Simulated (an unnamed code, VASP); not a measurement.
## Two plane-wave programs on RuF2

```
Ru F
1.0
     3.22710    0.00000    0.00000
    -1.61355    2.79475    0.00000
     0.00000    0.00000   28.41758
Ru F
1 2
Direct
  0.00000 0.00000 0.31671
  0.33333 0.66667 0.35164
  0.66667 0.33333 0.28177
```

Alike in both runs: task single point; functional PBE; k mesh 12 × 12 × 1; no spin polarisation.

```csv
,VASP,unnamed code
version,VASP 6.6.1,unnamed code
potentials or method,"VASP PAW PBE potentials, release 64 (Ru_pv, F)","plane waves, PAW"
plane-wave cutoff (eV),520,420
occupations,"gaussian, width 0.01 eV",fixed
valence electrons in the cell,28,30
```

The unnamed code gave:

```
gap on the k mesh at the Fermi level (eV) : 0.87
rms of the force components (eV/Å)        : 0.072
```

Estimate VASP's values.

gap on the k mesh at the Fermi level (eV): 0.87; rms of the force components (eV/Å): 0.086.

Atom by atom the forces differ by 0.014 eV/Å (rms over components). VASP's potentials hold 28 valence electrons a cell and the unnamed code's 30, so a difference there can come from the potentials and not from the codes.

Cost of the runs:

- unnamed code: 2.9 s of wall time on 2 threads of an Arm Neoverse V2, started by `dft run input.yaml --threads 2 --pin off --max-ram 2764MiB --backend cpu --events-out ev --progress --plain --runs-dir out`.

Each run was timed once on a shared host, so it is rough. A time includes anything else that the run computed. The unnamed code was a development build.
